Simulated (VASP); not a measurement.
Set up this calculation in VASP 6.6.1, as the native input.

| Item | Value |
| --- | --- |
| Task | relaxation of the atoms |
| Functional | PBE |
| Dispersion | D3(BJ) |
| Potentials or basis | VASP PAW PBE potentials, release 64 (Sr_sv, O, Ti_sv) |
| Cutoff | 520 eV |
| k mesh | 5 × 5 × 1 |
| Occupations | gaussian, width 0.05 eV |
| Spin | no spin polarisation |
| Dipole correction | yes |
| Atoms held fixed (from 0) | [0, 1, 4, 5, 6, 7, 8, 9, 16, 17] |
| Further INCAR settings | LREAL = Auto; ALGO = Normal; EDIFF = 1e-07; IBRION = 2; EDIFFG = -0.03; NSW = 90 |

The structure of SrTiO3 lies in POSCAR:

```
SrTiO3
1.0
    5.5293092379      0.0000000000      0.0000000000
    0.0000000000      5.5293092379      0.0000000000
    0.0000000000      0.0000000000     22.8647180861
Sr O Ti
4 12 4
Selective dynamics
Direct
    0.0000000000      0.5000000000      0.3717517954  F F F
    0.5000000000      0.0000000000      0.3717517954  F F F
    0.0000000000      0.5000000000      0.5427494015  T T T
    0.5000000000      0.0000000000      0.5427494015  T T T
    0.5000000000      0.5000000000      0.3717517954  F F F
    0.0000000000      0.0000000000      0.3717517954  F F F
    0.2500000000      0.7500000000      0.4572505985  F F F
    0.7500000000      0.2500000000      0.4572505985  F F F
    0.2500000000      0.2500000000      0.4572505985  F F F
    0.7500000000      0.7500000000      0.4572505985  F F F
    0.5000000000      0.5000000000      0.5427494015  T T T
    0.0000000000      0.0000000000      0.5427494015  T T T
    0.2500000000      0.7500000000      0.6282482046  T T T
    0.7500000000      0.2500000000      0.6282482046  T T T
    0.2500000000      0.2500000000      0.6282482046  T T T
    0.7500000000      0.7500000000      0.6282482046  T T T
    0.5000000000      0.5000000000      0.4572505985  F F F
    0.0000000000      0.0000000000      0.4572505985  F F F
    0.5000000000      0.5000000000      0.6282482046  T T T
    0.0000000000      0.0000000000      0.6282482046  T T T
```

These files were run (other wordings do the same):

INCAR

```
PREC     = Accurate       # precision mode
ENCUT    = 520            # plane-wave cutoff, eV
EDIFF    = 1E-7           # SCF threshold, eV
ISMEAR   = 0              # smearing method
SIGMA    = 0.05           # smearing width, eV
LREAL    = Auto         
LASPH    = T              # aspherical terms in the spheres
NELM     = 60             # most SCF steps
ALGO     = Normal         # electronic algorithm
ISIF     = 2              # what is computed and relaxed
LWAVE    = F              # write WAVECAR
LCHARG   = F              # write CHGCAR
LDIPOL   = T            
IDIPOL   = 3            
DIPOL    = 0.5 0.5 0.509
GGA      = PE             # functional
IVDW     = 12             # dispersion correction
IBRION   = 2              # ionic algorithm
NSW      = 90             # ionic steps
EDIFFG   = -0.03          # ionic threshold
KPAR     = 4
```

KPOINTS

```
regular mesh
0
Gamma
  5 5 1
```

Potentials or basis: VASP PAW PBE potentials, release 64 (Sr_sv, O, Ti_sv).

Command:

```sh
$ cat potpaw_PBE.64/Sr_sv/POTCAR potpaw_PBE.64/O/POTCAR potpaw_PBE.64/Ti_sv/POTCAR > POTCAR
$ mpirun -np 4 vasp_std > vasp.out
```

It gave:

* Energy gained by relaxing: 16.5 meV/atom
* Ionic steps: 19
* Band gap on the k mesh: 0.86 eV
* Dispersion energy per atom: -0.185 eV

Wall time 63 min on 4 MPI ranks on Intel(R) Xeon(R) Platinum 8488C (Sapphire Rapids) (shared host), peak memory 0.93 GiB a rank.
